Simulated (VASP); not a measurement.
# SiO2 (P4_2/mnm) in VASP: further runs

The runs below take SiO2 through single point, with PBE.

Everything below comes from runs of VASP 6.6.1. Logs are shortened: lines on timing, memory, paths and dates and some standing lists are left out, and cuts for length are marked.

## (1) The cell of the first run

It takes space group P4_2/mnm (No. 136, tetragonal). Conventional cell: a = 4.063 Å, b = 4.063 Å, c = 2.592 Å, α = 90.00°, β = 90.00°, γ = 90.00°. Within 2.3 Å of Si (site symmetry mmm) lie 6 O at 1.71 to 1.76 Å. Within 2.3 Å of O (site symmetry m2m) lie 3 Si at 1.71 to 1.76 Å and 1 O at 2.23 Å.

## (2) Single point, PBE

File INCAR:

```
PREC = Accurate ; ENCUT = 600
EDIFF = 1E-6 ; ISMEAR = 0
SIGMA = 0.01 ; LREAL = False
LASPH = True ; NELM = 120
ALGO = Normal ; ISIF = 2
LWAVE = False ; LCHARG = True
GGA = PE ; LELF = True
LVHAR = True ; NBANDS = 25
GGA_COMPAT = False
```

File KPOINTS:

```
Automatic mesh
0
Gamma
  6 6 8
```

File POSCAR:

```
SiO2
1.0
    4.0627953038      0.0000000000      0.0000000000
    0.0000000000      4.0627953038      0.0000000000
    0.0000000000      0.0000000000      2.5921437396
Si O
2 4
Direct
    0.0000000000      0.0000000000      0.0000000000
    0.5000000000      0.5000000000      0.5000000000
    0.3059000000      0.3059000000      0.0000000000
    0.1941000000      0.8059000000      0.5000000000
    0.6941000000      0.6941000000      0.0000000000
    0.8059000000      0.1941000000      0.5000000000
```

Potentials or basis: VASP PAW PBE potentials, release 64 (Si, O).

Command:

```sh
> cat potpaw_PBE.64/Si/POTCAR potpaw_PBE.64/O/POTCAR > POTCAR
> mpirun -np 1 vasp_std > vasp.out
```

OUTCAR:

```text
PREC = Accurate
   ENCUT = 600
   EDIFF = 1E-6
   ISMEAR = 0
   LREAL = False
   LASPH = True
   NELM = 120
   ISIF = 2
   GGA = PE

 ion  position               nearest neighbor table
   1  0.000  0.000  0.000-   4 1.71   6 1.71   4 1.71   6 1.71   5 1.76   3 1.76
   2  0.500  0.500  0.500-   3 1.71   5 1.71   3 1.71   5 1.71   4 1.76   6 1.76
   3  0.306  0.306  0.000-   2 1.71   2 1.71   1 1.76
   4  0.194  0.806  0.500-   1 1.71   1 1.71   2 1.76
   5  0.694  0.694  0.000-   2 1.71   2 1.71   1 1.76
   6  0.806  0.194  0.500-   1 1.71   1 1.71   2 1.76

  LATTYP: Found a simple tetragonal cell.
 ALAT       =     4.0627953038
 C/A-ratio  =     0.6380197735

  Lattice vectors:

 A1 = (   4.0627953038,   0.0000000000,   0.0000000000)
 A2 = (   0.0000000000,   4.0627953038,   0.0000000000)
 A3 = (   0.0000000000,   0.0000000000,   2.5921437396)

Analysis of symmetry for initial positions (statically):
=====================================================================
 Subroutine PRICEL returns:
 Original cell was already a primitive cell.

 Routine SETGRP: Setting up the symmetry group for a
 simple tetragonal supercell.

 Subroutine GETGRP returns: Found 16 space group operations
 (whereof  8 operations were pure point group operations)
 out of a pool of 16 trial point group operations.

The static configuration has the point symmetry D_2h.
 The point group associated with its full space group is D_4h.

Analysis of symmetry for dynamics (positions and initial velocities):
=====================================================================
 Subroutine PRICEL returns:
 Original cell was already a primitive cell.

 Routine SETGRP: Setting up the symmetry group for a
 simple tetragonal supercell.

 Subroutine GETGRP returns: Found 16 space group operations
 (whereof  8 operations were pure point group operations)
 out of a pool of 16 trial point group operations.

The dynamic configuration has the point symmetry D_2h.
 The point group associated with its full space group is D_4h.

 Subroutine INISYM returns: Found 16 space group operations
 (whereof  8 operations are pure point group operations),
 and found     1 'primitive' translations

----------------------------------------------------------------------------------------

                                     Primitive cell

  volume of cell :      42.7867

  direct lattice vectors                    reciprocal lattice vectors
     4.062795304  0.000000000  0.000000000     0.246135954  0.000000000  0.000000000
     0.000000000  4.062795304  0.000000000     0.000000000  0.246135954  0.000000000
     0.000000000  0.000000000  2.592143740     0.000000000  0.000000000  0.385781076

  length of vectors
     4.062795304  4.062795304  2.592143740     0.246135954  0.246135954  0.385781076

  position of ions in fractional coordinates (direct lattice)
     0.000000000  0.000000000  0.000000000
     0.500000000  0.500000000  0.500000000
     0.305900000  0.305900000  0.000000000
     0.194100000  0.805900000  0.500000000
     0.694100000  0.694100000  0.000000000
     0.805900000  0.194100000  0.500000000

  ion indices of the primitive-cell ions
   primitive index   ion index
                 1           1
                 2           2
                 3           3
                 4           4
                 5           5
                 6           6

----------------------------------------------------------------------------------------

 KPOINTS: Automatic mesh

Automatic generation of k-mesh.
 Grid dimensions read from file:
 generate k-points for:    6    6    8

 Generating k-lattice:

  Cartesian coordinates                     Fractional coordinates (reciprocal lattice)
     0.041022659  0.000000000  0.000000000     0.166666667  0.000000000  0.000000000
     0.000000000  0.041022659  0.000000000     0.000000000  0.166666667  0.000000000
     0.000000000  0.000000000  0.048222634     0.000000000  0.000000000  0.125000000

  Length of vectors
     0.041022659  0.041022659  0.048222634

  Shift w.r.t. Gamma in fractional coordinates (k-lattice)
     0.000000000  0.000000000  0.000000000

 Subroutine IBZKPT returns following result:
 ===========================================

 Found     50 irreducible k-points:

 Following reciprocal coordinates:
            Coordinates               Weight
  0.000000  0.000000  0.000000      1.000000
  0.166667  0.000000  0.000000      4.000000
  0.333333  0.000000  0.000000      4.000000
  0.500000  0.000000  0.000000      2.000000
  0.166667  0.166667  0.000000      4.000000
  0.333333  0.166667  0.000000      8.000000
[... 16 lines left out ...]
  0.333333  0.000000  0.250000      8.000000
  0.500000  0.000000  0.250000      4.000000
 [... further k-points ...]
   k-points           NKPTS =     50   k-points in BZ     NKDIM =     50   number of bands    NBANDS=     25
   number of dos      NEDOS =    301   number of ions     NIONS =      6
   total plane-waves  NPLWV =  24576
   dimension x,y,z NGX =    32 NGY =   32 NGZ =   24
   dimension x,y,z NGXF=    64 NGYF=   64 NGZF=   48
   ions per type =               2   4
   NGX,Y,Z   is equivalent  to a cutoff of  13.09, 13.09, 15.39 a.u.
   NGXF,Y,Z  is equivalent  to a cutoff of  26.19, 26.19, 30.78 a.u.
 SYSTEM =  unknown system
   PREC   = accura    normal or accurate (medium, high low for compatibility)
   ISTART =      0    job   : 0-new  1-cont  2-samecut
   ICHARG =      2    charge: 1-file 2-atom 10-const
   ISPIN  =      1    spin polarized calculation?
   LNONCOLLINEAR =      F non collinear calculations
   LSORBIT =      F    spin-orbit coupling
   LASPH  =      T    aspherical Exc in radial PAW
   ENCUT  =  600.0 eV  44.10 Ry    6.64 a.u.   8.11  8.11  5.18*2*pi/ulx,y,z
   NELM   =    120;   NELMIN=  2; NELMDL= -5     # of ELM steps
   EDIFF  = 0.1E-05   stopping-criterion for ELM
   LREAL  =      F    real-space projection
   EDIFFG = 0.1E-04   stopping-criterion for IOM
   NSW    =      0    number of steps for IOM
   IBRION =     -1    ionic relax: 0-MD 1-quasi-New 2-CG
   NFREE  =      0    steps in history (QN), initial steepest desc. (CG)
   ISIF   =      2    stress and relaxation
   ISYM   =      2    0-nonsym 1-usesym 2-fastsym
   POTIM  = 0.5000    time-step for ionic-motion
   TEBEG  =    0.0;   TEEND  =   0.0 temperature during run
   PSTRESS=    0.0 pullay stress
   NELECT =      32.0000    total number of electrons
   NUPDOWN=      -1.0000    fix difference up-down
   EMIN   =  10.00;   EMAX   =-10.00  energy-range for DOS
   EFERMI =   0.00;   METHOD = LEGACY
   ISMEAR =     0;   SIGMA  =   0.01  broadening in eV -4-tet -1-fermi 0-gaus
   EFERMI_NEDOS =   21; number of points for ismear=-14 and -15
   IALGO  =     38    algorithm
   IMIX   =      4    mixing-type and parameters
     AMIX     =   0.40;   BMIX     =  1.00
     AMIX_MAG =   1.60;   BMIX_MAG =  1.00
  volume/ion in A,a.u.               =       7.13        48.12
  Fermi-wavevector in a.u.,A,eV,Ry     =   1.486010  2.808152 30.044749  2.208227
  Thomas-Fermi vector in A             =   2.599350
   LORBIT       =      0    0 simple, 1 ext, 2 COOP (PROOUT), +10 PAW based schemes
   GGA     = PE    functional components
   LHFCALC =     F    Hartree Fock is set to
   AEXX    =    0.0000 exact exchange contribution
   IVDW    =     0    specifies the selected vdW correction
   LEPSILON=     F    determine dielectric tensor
   LRPA    =     F    only Hartree local field effects (RPA)
 non-spin polarized calculation
 Gauss-broadening in eV      SIGMA  =   0.01
  energy-cutoff  :      600.00
  volume of cell :       42.79
 maximum number of plane-waves:      1452
   NGX = 17   NGY = 17   NGZ = 11

 number of electron      31.9999990 magnetization

 Free energy of the ion-electron system (eV)
  ---------------------------------------------------
  ext. energy  EPLUGINS =         0.00000000
  ---------------------------------------------------
  free energy    TOTEN  =       -45.62741790 eV

  energy without entropy =      -45.62741790  energy(sigma->0) =      -45.62741790

 E-fermi :   9.5049     XC(G=0): -12.7167

 val. band max:        9.4512845636   @ k =   0.0000   0.0000   0.0000
 cond. band min:      16.4712002143   @ k =   0.0000   0.0000   0.0000
 fundamental gap:      7.0199156507
 Fermi energy:         9.5049488024

 k-point     1 :       0.0000    0.0000    0.0000
  band No.  band energies     occupation
      1     -14.0582      2.00000
      2      -9.9752      2.00000
      3      -9.9752      2.00000
      4      -9.7126      2.00000
      5      -1.9566      2.00000
      6       2.4493      2.00000
[... 17 lines left out ...]
     24      24.9683      0.00000
     25      26.1659      0.00000

 k-point     2 :       0.1667    0.0000    0.0000
  band No.  band energies     occupation
      1     -13.8982      2.00000
      2     -10.7410      2.00000
      3      -9.8906      2.00000
      4      -9.2921      2.00000
      5      -1.7822      2.00000
      6       1.7284      2.00000
[... 17 lines left out ...]
     24      24.2287      0.00000
     25      25.9983      0.00000

 k-point     3 :       0.3333    0.0000    0.0000
  band No.  band energies     occupation
      1     -13.4291      2.00000
      2     -11.7480      2.00000
      3      -9.6626      2.00000
      4      -9.1853      2.00000
      5      -1.2837      2.00000
      6       0.5511      2.00000
[... 552 lines left out ...]
 k-point    23 :       0.3333    0.0000    0.2500
  band No.  band energies     occupation
      1     -12.5978      2.00000
      2     -11.1218      2.00000
      3      -9.3551      2.00000
      4      -9.1377      2.00000
      5      -0.6862      2.00000
      6       1.0003      2.00000
[... 17 lines left out ...]
     24      23.0617      0.00000
     25      23.8054      0.00000

 k-point    24 :       0.5000    0.0000    0.2500
  band No.  band energies     occupation
      1     -11.9345      2.00000
      2     -11.9345      2.00000
      3      -9.2066      2.00000
      4      -9.2066      2.00000
      5       0.1874      2.00000
      6       0.1874      2.00000
[... 17 lines left out ...]
     24      22.9211      0.00000
     25      23.8438      0.00000

 [... further k-points ...]

------------------------ aborting loop because EDIFF is reached ----------------------------------------

  FORCE on cell =-STRESS in cart. coord.  units (eV):
  Direction    XX          YY          ZZ          XY          YZ          ZX
  --------------------------------------------------------------------------------------
  -------------------------------------------------------------------------------------
  Total       11.2365532     11.2365532     13.7102777      0.0000000      0.0000000      0.0000000
  in kB      420.7602759    420.7602759    513.3905508      0.0000000      0.0000000      0.0000000
  external PRESSURE =     451.6370342 kB  Pullay stress =       0.0000000 kB

 VOLUME and BASIS-vectors are now :
 -----------------------------------------------------------------------------
  energy-cutoff  :      600.00
  volume of cell :       42.79
      direct lattice vectors                 reciprocal lattice vectors
     4.062795304  0.000000000  0.000000000     0.246135954  0.000000000  0.000000000
     0.000000000  4.062795304  0.000000000     0.000000000  0.246135954  0.000000000
     0.000000000  0.000000000  2.592143740     0.000000000  0.000000000  0.385781076

 POSITION                                       TOTAL-FORCE (eV/Angst)
 -----------------------------------------------------------------------------------
      0.00000      0.00000      0.00000         0.000000     -0.000000      0.000000
      2.03140      2.03140      1.29607         0.000000     -0.000000      0.000000
      1.24281      1.24281      0.00000        -0.516598     -0.516598      0.000000
      0.78859      3.27421      1.29607         0.516598     -0.516598      0.000000
      2.81999      2.81999      0.00000         0.516598      0.516598      0.000000
      3.27421      0.78859      1.29607        -0.516598      0.516598      0.000000
 -----------------------------------------------------------------------------------
    total drift:                                0.000000      0.000000     -0.000000

  FREE ENERGIE OF THE ION-ELECTRON SYSTEM (eV)
  ---------------------------------------------------
  free  energy   TOTEN  =       -45.6274178972 eV

  energy  without entropy=      -45.6274178972  energy(sigma->0) =      -45.62741790
```

Run time: 35 s. Hardware: 1 thread of Intel Xeon 8481C, shared host; peak memory 0.19 GiB.

Results:

- Free energy: -45.6274 eV
- Pressure: 45.2 GPa
- Largest force: 0.731 eV/Å
- Band gap on the k mesh: 7.02 eV

Forces on the atoms (eV/Å):
```
Si   0.000  0.000  0.000
Si   0.000  0.000  0.000
O   -0.517 -0.517  0.000
O    0.517 -0.517  0.000
O    0.517  0.517  0.000
O   -0.517  0.517  0.000
```

Levels at points of the mesh, in eV from the valence-band top:
```
           k point  band 12  band 13  band 14  band 15  band 16  band 17  band 18  band 19  band 20  band 21
(0.00, 0.00, 0.00)    -3.39    -2.59    -0.93    -0.93     0.00     7.02     7.20     9.25     9.25    11.42
(0.50, 0.00, 0.00)    -4.27    -2.87    -2.87    -1.16    -1.16     8.82     8.82     9.83     9.83    11.68
(0.50, 0.50, 0.00)    -3.54    -2.86    -2.86    -2.58    -2.58     8.44     8.44    10.90    10.90    14.04
(0.00, 0.00, 0.50)    -4.94    -3.50    -3.50    -3.00    -3.00    10.27    10.27    13.52    13.52    13.82
(0.50, 0.00, 0.50)    -4.38    -2.49    -2.49    -1.98    -1.98     9.66     9.66    10.84    10.84    12.69
(0.50, 0.50, 0.50)    -4.77    -1.92    -1.92    -1.75    -1.75     8.27     8.27    11.66    11.66    12.08
```

Caveat: the stress differs along the axes, from 42 to 51 GPa. As with any semilocal functional, this PBE gap is likely too small.

(Continued in part 2 of 2.)
